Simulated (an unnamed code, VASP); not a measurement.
# One calculation of Cd2S, two programs

Contents of INCAR:

```
SYSTEM = Cd2S
ALGO     = Normal         ! electronic algorithm
EDIFF    = 1E-7           ! SCF threshold, eV
EDIFFG   = -0.01          ! ionic threshold
ENCUT    = 600            ! plane-wave cutoff, eV
GGA      = PE             ! functional
IBRION   = 2              ! ionic algorithm
ISIF     = 3              ! what is computed and relaxed
ISMEAR   = 0              ! smearing method
LASPH    = .True.         ! aspherical terms in the spheres
LCHARG   = .False.        ! write CHGCAR
LREAL    = .False.        ! projectors in reciprocal space
LWAVE    = .False.        ! write WAVECAR
NELM     = 60             ! most SCF steps
NSW      = 100            ! ionic steps
PREC     = Accurate       ! precision mode
SIGMA    = 0.02           ! smearing width, eV
```

Contents of KPOINTS:

```
k-points
0
Gamma
  10 10 10
  0 0 0
```

The input POSCAR:

```
Cd2S
1.0
   -2.4736576325      2.4736576325      3.7310247921
    2.4736576325     -2.4736576325      3.7310247921
    2.4736576325      2.4736576325     -3.7310247921
Cd S
2 1
Direct
    0.6742953540      0.6742953540      0.0000000000
    0.3257046460      0.3257046460      0.0000000000
    0.0000000000      0.0000000000      0.0000000000
```

Input for the unnamed code:

```yaml
crystal:
  lattice:
    - [-2.4736576325, 2.4736576325, 3.7310247921]
    - [2.4736576325, -2.4736576325, 3.7310247921]
    - [2.4736576325, 2.4736576325, -3.7310247921]
  atoms:
    - { symbol: Cd, position: [0.674295354, 0.674295354, 0.0] }
    - { symbol: Cd, position: [0.325704646, 0.325704646, 0.0] }
    - { symbol: S, position: [0.0, 0.0, 0.0] }
basis:
  ecutwfc: 420
kpoints:
  mp_grid: { grid: [10, 10, 10] }
hamiltonian:
  xc: pbe
scf:
  occupations: { method: gaussian, width: 0.02 }
output:
  forces: true
  stress: true
  eigenvalues: true
relax:
  adjacent_minimum: "off"
  f_tol: 0.01
  max_steps: 80
  cell: { stress_tol: 0.05 }
```

Alike in both runs: task relaxation of cell and atoms; functional PBE; k mesh 10 × 10 × 10; occupations gaussian, width 0.02 eV; no spin polarisation.

```csv
,VASP,unnamed code
version,VASP 6.6.1,unnamed code
potentials or method,"VASP PAW PBE potentials, release 64 (Cd, S)","scalar-relativistic, plane waves, PAW"
plane-wave cutoff (eV),600,420
valence electrons in the cell,30,46
```

VASP gave:

- gap on the k mesh at the Fermi level, each at its own relaxed structure (eV): 0.11
- relaxed volume (Å³/atom): 33.15
- relaxed length of the cell vector where the two differ most in proportion (Å): 5.215

Task: Which values does the unnamed code return?

Result: gap on the k mesh at the Fermi level, each at its own relaxed structure (eV): 0.23; relaxed volume (Å³/atom): 33.53; relaxed length of the cell vector where the two differ most in proportion (Å): 5.224.

VASP's potentials hold 30 valence electrons a cell and the unnamed code's 46, so a difference there can come from the potentials and not from the codes.

Time and hardware:

- unnamed code: 82 s of wall time on 1 thread of an Intel Xeon Platinum 8259CL (Skylake/Cascade Lake), started by `dft run input.yaml --threads 1 --pin off --max-ram 2560MiB --backend cpu --events-out ev --progress --plain --runs-dir out`.

Each run was timed once on a shared host, so it is rough. The unnamed code's time covers its whole relaxation, of 7 steps. The unnamed code was a development build.
